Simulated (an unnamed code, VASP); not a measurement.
## Al3B2W in VASP and in the unnamed code

Contents of INCAR:

```
SYSTEM = Al3B2W
ALGO = Normal ; EDIFF = 1E-7
EDIFFG = -0.08 ; ENCUT = 500
GGA = PE ; GGA_COMPAT = .False.
IBRION = 2 ; ISIF = 3
ISMEAR = 0 ; LASPH = .True.
LCHARG = .False. ; LREAL = .False.
LWAVE = .False. ; NELM = 120
NELMIN = 4 ; NSW = 36
PREC = Accurate ; SIGMA = 0.2
```

Contents of KPOINTS:

```
k-points
0
Gamma
  5 5 2
  0 0 0
```

POSCAR

```
Al3B2W
1.0
    3.3188306800      0.0000000000      0.0000000000
    0.0000000000      3.3188306800      0.0000000000
    0.0000000000      0.0000000000      7.3116955900
Al B W
3 2 1
Direct
    0.0000000000      0.5000000000      0.3835000100
    0.5000000000      0.0000000000      0.6164999900
    0.5000000000      0.5000000000      0.0000000000
    0.0000000000      0.5000000000      0.7315000300
    0.5000000000      0.0000000000      0.2684999700
    0.0000000000      0.0000000000      0.0000000000
```

Input for the unnamed code:

```yaml
crystal:
  lattice:
    - [3.31883068, 0.0, 0.0]
    - [0.0, 3.31883068, 0.0]
    - [0.0, 0.0, 7.31169559]
  atoms:
    - { symbol: Al, position: [0.0, 0.5, 0.38350001] }
    - { symbol: Al, position: [0.5, 0.0, 0.61649999] }
    - { symbol: Al, position: [0.5, 0.5, 0.0] }
    - { symbol: B, position: [0.0, 0.5, 0.73150003] }
    - { symbol: B, position: [0.5, 0.0, 0.26849997] }
    - { symbol: W, position: [0.0, 0.0, 0.0] }
basis:
  ecutwfc: 420
kpoints:
  mp_grid: { grid: [5, 5, 2] }
hamiltonian:
  xc: pbe
scf:
  occupations: { method: gaussian, width: 0.2 }
  lower_state_search: "off"
output:
  forces: true
  stress: true
  eigenvalues: true
relax:
  adjacent_minimum: "off"
  f_tol: 0.08
  max_steps: 16
  cell: { stress_tol: 0.8 }
```

Change from the starting cell: species swapped into the Ti2CuSb3 type (P-4m2, No. 115).

Alike in both runs: task relaxation of cell and atoms; functional PBE; k mesh 5 × 5 × 2; occupations gaussian, width 0.2 eV; no spin polarisation.

|  | VASP | unnamed code |
| --- | --- | --- |
| version | VASP 6.6.1 | unnamed code |
| potentials or method | VASP PAW PBE potentials, release 64 (Al, B, W_sv) | scalar-relativistic, plane waves, PAW |
| plane-wave cutoff (eV) | 500 | 420 |
| valence electrons in the cell | 29 | 29 |

|  | VASP | unnamed code | unnamed code less VASP |
| --- | --- | --- | --- |
| gap on the k mesh at the Fermi level, each at its own relaxed structure (eV) | none | none | - |
| relaxed volume (Å³/atom) | 12.39 | 12.36 | -0.029 |
| relaxed length of the cell vector where the two differ most in proportion (Å) | 3.525 | 3.518 | -0.0077 |

A gap of «none» marks a metal or a gap that the smearing closes.

The k mesh is coarse, so the values compare programs but aren't converged. Neither program's run includes spin-orbit coupling.

Time and hardware:

|  | VASP | unnamed code |
| --- | --- | --- |
| wall time | not given | 18 s |
| run on | 1 core | 1 thread |
| processor | Intel Xeon Platinum 8259CL (Skylake/Cascade Lake) | Arm Neoverse V2 |
| launch command | `mpirun -np 1 vasp_std > vasp.out` | `dft run input.yaml --threads 1 --pin off --max-ram 2560MiB --backend cpu --events-out ev --progress --plain --runs-dir out` |

Each time is that of a single run on a host shared with other jobs, which can slow it. The unnamed code's time covers its whole relaxation, of 8 steps. The unnamed code was a development build.
